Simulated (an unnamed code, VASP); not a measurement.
Co in VASP and in the unnamed code

```
Co
1.0
     2.47200    0.00000    0.00000
    -1.23600    2.14081    0.00000
     0.00000    0.00000    4.02114
Co
2
Direct
  0.33333 0.66667 0.25000
  0.66667 0.33333 0.75000
```

Alike in both runs: task single point; functional LDA; k mesh 3 × 3 × 1; collinear spin.

```csv
,VASP,unnamed code
version,VASP 6.6.1,unnamed code
potentials or method,"VASP PAW LDA potentials, release 64 (Co_sv)","scalar-relativistic, plane waves, PAW"
plane-wave cutoff (eV),690,571
occupations,"fermi-dirac, width 0.025852 eV",fermi-dirac
valence electrons in the cell,34,34
```

|  | VASP | unnamed code | unnamed code less VASP |
| --- | --- | --- | --- |
| gap on the k mesh at the Fermi level (eV) | none | none | - |
| pressure (GPa) | -14.7 | -13.7 | +0.99 |
| traceless stress, the component that is largest in VASP (GPa) | -5.56 | -2.48 | +3.084 |
| net moment per atom (μB) | 1.89 | 1.89 | 0.000 |
| size of the moment on the site where the two differ most (μB) | 1.87 | 1.91 | +0.041 |

LDA's correlation is that of Perdew and Zunger in VASP and of Perdew and Wang (1992) in the unnamed code. Site moments also hang on the region over which each program counts them. A gap of «none» marks a metal or a gap that the smearing closes.

The k mesh is coarse, so the values compare programs but aren't converged.

Run times:

- unnamed code: 3 s of wall time on 1 thread (processor not recorded), started by `dft run input.yaml --threads 1 --pin off --max-ram 1331MiB --backend cpu --events-out ev --progress --plain --runs-dir out`.

Each time is that of a single run on a shared host, so it is rough. A time includes anything else that the run computed. The unnamed code was a development build. These times show the scale of the cost.
